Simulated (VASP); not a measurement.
Write the native input for VASP 6.6.1 that does the following.

```yaml
Task: single point
Functional: PBEsol
Potentials_or_basis: VASP PAW PBE potentials, release 64 (Al, N)
Cutoff: 520 eV
k_mesh: 1 × 1 × 1, shifted
Occupations: fermi-dirac, width 0.05 eV
Spin: collinear spin
Dipole_correction: no
Further_INCAR_settings: LREAL = Auto; ALGO = Normal; EDIFF = 1e-07; NBANDS = 172; ISYM = 0
```

The structure of Al33N32 (a cell with a defect) lies in POSCAR:

```
Al33N32
1.0
    8.7554440000      0.0000000000      0.0000000000
    0.0000000000      8.7554440000      0.0000000000
    0.0000000000      0.0000000000      8.7554440000
Al N
33 32
Direct
    0.9985100000      0.9992080000      0.9986180000
    0.9936600000      0.9943230000      0.4983120000
    0.9945630000      0.4991710000      0.9952310000
    0.0011700000      0.4994610000      0.5007590000
    0.4984390000      0.9951140000      0.9951150000
    0.4986470000      0.0019070000      0.5005520000
    0.5004750000      0.5010850000      0.0018790000
    0.5209500000      0.5216100000      0.5266880000
    0.2491970000      0.2499620000      0.0015280000
    0.2284350000      0.2298570000      0.5257630000
    0.2514660000      0.7555210000      0.9948790000
    0.2509260000      0.7493900000      0.5003820000
    0.7547700000      0.2521120000      0.9949300000
    0.7486300000      0.2515370000      0.5005020000
    0.7513110000      0.7519950000      0.9983590000
    0.7561470000      0.7568230000      0.4977800000
    0.2509930000      0.0016930000      0.2485460000
    0.2516470000      0.9951150000      0.7540240000
    0.2294180000      0.5211720000      0.2224390000
    0.2493120000      0.5008590000      0.7471760000
    0.7562030000      0.9939340000      0.2512020000
    0.7513440000      0.9990770000      0.7504150000
    0.7486830000      0.4994200000      0.2483270000
    0.7551460000      0.4989350000      0.7539560000
    0.0009700000      0.2515610000      0.2483790000
    0.9945260000      0.2522840000      0.7539320000
    0.9933120000      0.7568680000      0.2511860000
    0.9983520000      0.7520430000      0.7504430000
    0.5209870000      0.2305610000      0.2220600000
    0.5002060000      0.2500820000      0.7471670000
    0.4986400000      0.7494270000      0.2484860000
    0.4981870000      0.7559040000      0.7540220000
    0.3754550000      0.3757460000      0.3750310000
    0.1241420000      0.1247300000      0.1250200000
    0.1107390000      0.1112380000      0.6372030000
    0.1104880000      0.6400620000      0.1126810000
    0.1240720000      0.6268280000      0.6243180000
    0.6393430000      0.1108850000      0.1126050000
    0.6259850000      0.1246800000      0.6243130000
    0.6260590000      0.6268930000      0.1248700000
    0.6395810000      0.6403730000      0.6369950000
    0.3751460000      0.3758670000      0.1383350000
    0.3750010000      0.3756940000      0.6108680000
    0.3750170000      0.8759090000      0.1260740000
    0.3751560000      0.8755950000      0.6231070000
    0.8752320000      0.3757050000      0.1260560000
    0.8748590000      0.3758200000      0.6231160000
    0.8751190000      0.8757630000      0.1227090000
    0.8749830000      0.8756810000      0.6265360000
    0.3751660000      0.1419740000      0.3745980000
    0.3752530000      0.1278800000      0.8750120000
    0.3751850000      0.6096520000      0.3748850000
    0.3751920000      0.6232680000      0.8743980000
    0.8752400000      0.1283910000      0.3747760000
    0.8749920000      0.1249080000      0.8747090000
    0.8750350000      0.6227960000      0.3747870000
    0.8750580000      0.6265540000      0.8745800000
    0.1410760000      0.3758580000      0.3746050000
    0.1271070000      0.3759380000      0.8750130000
    0.1276470000      0.8759380000      0.3747660000
    0.1241420000      0.8756650000      0.8747370000
    0.6090820000      0.3758980000      0.3749020000
    0.6226620000      0.3758760000      0.8743630000
    0.6221800000      0.8757150000      0.3748170000
    0.6259640000      0.8757210000      0.8745390000
```

The input as run:

INCAR

```
ALGO = Normal ; EDIFF = 1E-7
ENCUT = 520 ; GGA = PS
ISIF = 2 ; ISMEAR = -1
ISPIN = 2 ; ISYM = 0
LASPH = True ; LCHARG = True
LELF = True ; LORBIT = 11
LREAL = Auto ; LVHAR = True
LWAVE = False ; MAGMOM = 0 0 0 0 0 0 0 0.091 0 0.091 0 0 0 0 0 0 0 0 0.091 0 0 0 0 0 0 0 0 0 0.091 0 0 0 0.091 0 0 0 0 0 0 0 0 0.091 0.091 0 0 0 0 0 0 0.091 0 0.091 0 0 0 0 0 0.091 0 0 0 0.091 0 0 0
NBANDS = 172 ; NELM = 150
PREC = Accurate ; SIGMA = 0.05
```

KPOINTS

```
Automatic mesh
0
Gamma
  1 1 1
  0.25 0.25 0.25
```

Potentials or basis: VASP PAW PBE potentials, release 64 (Al, N).

The run is started by

```sh
$ cat potpaw_PBE.64/Al/POTCAR potpaw_PBE.64/N/POTCAR > POTCAR
$ mpirun -np 1 vasp_std > vasp.out
```

Results of the run:

```
Pressure                                              : 2.8 GPa
Largest force                                         : 0.114 eV/Å
Band gap on the k mesh                                : 0.21 eV
Net moment                                            : 1.05 μB per cell
Valence electrons inside the program's atomic spheres : Al 0.82, 0.80, 0.85, 0.84 (each value once); N 3.84, 3.88, 3.80, 3.83, 3.87, 3.78, 3.82, 3.86 (each value once)
```

Caveat: the PAW data sets were made with another functional, which shifts forces and pressure a little.

It took 54 min on 1 thread of Oxide Virtual Turin-like Processor (shared host), peak memory 1.3 GiB.
